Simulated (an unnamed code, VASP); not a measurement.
LiRuSe2: VASP beside the unnamed code

```
Li Ru Se
1.0
     3.24849    0.00000    0.00000
    -1.62424    2.81327    0.00000
     0.00000    0.00000    5.82879
Li Ru Se
1 1 2
Direct
  0.33333 0.66667 0.50000
  0.00000 0.00000 0.00000
  0.66667 0.33333 0.26455
  0.66667 0.33333 0.73545
```

Alike in both runs: task single point; functional PBE; k mesh 6 × 6 × 4; occupations gaussian, width 0.1 eV; collinear spin.

|  | VASP | unnamed code |
| --- | --- | --- |
| version | VASP 6.6.1 | unnamed code |
| potentials or method | VASP PAW PBE potentials, release 64 (Li_sv, Ru_pv, Se) | scalar-relativistic, plane waves, PAW |
| plane-wave cutoff (eV) | 750 | 420 |
| valence electrons in the cell | 29 | 51 |

|  | VASP | unnamed code | unnamed code less VASP |
| --- | --- | --- | --- |
| gap on the k mesh at the Fermi level (eV) | none | none | - |
| rms of the force components (eV/Å) | 0.368 | 0.375 | +0.0067 |
| net moment per atom (μB) | 0.00 | 0.00 | 0.000 |

Atom by atom the forces differ by 0.007 eV/Å (rms over components). A gap of «none» marks a metal or a gap that the smearing closes. VASP's potentials hold 29 valence electrons a cell and the unnamed code's 51, so a difference there can come from the potentials and not from the codes. The unnamed code's warnings: seeded moment not kept.

The k mesh is coarse, so the values compare programs but aren't converged.

Cost of the runs:

- unnamed code: 15 s of wall time on 1 thread of an Arm Neoverse V2, started by `dft run input.yaml --threads 1 --pin off --max-ram 2560MiB --backend cpu --events-out ev --progress --plain --runs-dir out`.

Each time is that of a single run on a shared host, so it is rough. A time includes anything else that the run computed. The unnamed code was a development build.
